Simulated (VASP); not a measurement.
Al32SbN31 (a cell with a defect), 64 atoms in the cell. The cell holds a defect, 64 atoms: a = 8.755 Å, b = 8.755 Å, c = 8.755 Å, α = 90.00°, β = 90.00°, γ = 90.00°. 

- Program: VASP 6.6.1
- Task: single point
- Functional: PBEsol
- Potentials or basis: VASP PAW PBE potentials, release 64 (Al, N, Sb)
- Cutoff: 520 eV
- k mesh: 1 × 1 × 1, shifted
- Occupations: fermi-dirac, width 0.05 eV
- Spin: collinear spin
- Dipole correction: no
- Charge: 1
- Further INCAR settings: LREAL = Auto; ALGO = Normal; EDIFF = 1e-06; NBANDS = 170; ISYM = 0; NELECT = 255.0

Potentials or basis: VASP PAW PBE potentials, release 64 (Al, N, Sb).

Command:

```bash
$ cat potpaw_PBE.64/Al/POTCAR potpaw_PBE.64/N/POTCAR potpaw_PBE.64/Sb/POTCAR > POTCAR
$ mpirun -np 1 vasp_std > vasp.out
```

Hardware: 1 thread of Intel(R) Xeon(R) Processor (Emerald Rapids), with other jobs on the host.

Question: How long does it take, and how much memory?

Answer: Run time: 40 min on 1 thread of Intel(R) Xeon(R) Processor (Emerald Rapids) (shared host), peak memory 1.3 GiB. Counts: scf iterations 15, k points 4.
